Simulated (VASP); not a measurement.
The system is PbS.

```
CELL_PARAMETERS angstrom
0.00000 2.96000 2.96000
2.96000 0.00000 2.96000
2.96000 2.96000 0.00000
ATOMIC_POSITIONS crystal
Pb 0.00000 0.00000 0.00000
S 0.50000 0.50000 0.50000
```

- Program: VASP 6.6.1
- Task: relaxation of cell and atoms
- Functional: LDA
- Potentials or basis: VASP PAW LDA potentials, release 64 (Pb_d, S)
- Cutoff: 500 eV
- k mesh: 10 × 10 × 10
- Occupations: gaussian, width 0.01 eV
- Spin: no spin polarisation

At the start: pressure -2.2 GPa; volume 25.93 Å³/atom.

Problem. How do energy, volume and symmetry change on relaxing?

Solution. Over 17 steps the energy falls by 6.6 meV/atom and the volume is 25.00 Å³/atom (-3.6 %); space group Fm-3m (No. 225, to 0.1 Å) before and after.

Step by step:
```csv
step,energy change (eV),largest force (eV/Å),pressure (GPa),volume (Å³)
1,0.0000,0.0000,-2.22,51.87
2,-0.0109,0.0000,0.96,49.22
3,-0.0133,0.0000,0.02,49.99
4,-0.0133,0.0000,-0.03,50.03
5,-0.0133,0.0000,-0.03,50.02
6,-0.0133,0.0000,-0.03,50.02
7,-0.0133,0.0000,-0.03,50.02
8,-0.0133,0.0000,-0.03,50.02
9,-0.0133,0.0000,-0.03,50.02
10,-0.0133,0.0000,-0.03,50.02
11,-0.0133,0.0000,-0.03,50.02
12,-0.0133,0.0000,-0.03,50.02
13,-0.0133,0.0000,-0.03,50.02
14,-0.0133,0.0000,-0.03,50.02
15,-0.0133,0.0000,-0.02,50.02
16,-0.0133,0.0000,-0.02,50.01
17,-0.0133,0.0000,-0.01,50.01
```

Final structure:
```
Pb S
1.0
     0.00000    2.92412    2.92412
     2.92412    0.00000    2.92412
     2.92412    2.92412    0.00000
Pb S
1 1
Direct
  0.00000 0.00000 0.00000
  0.50000 0.50000 0.50000
```

The LDA cell relaxation behind this (2 atoms in its input) took 99 s of wall time on one MPI rank of Intel Xeon 8481C. Launch command: `mpirun -np 1 vasp_std > vasp.out`. The host was shared with other jobs, which can slow a run.
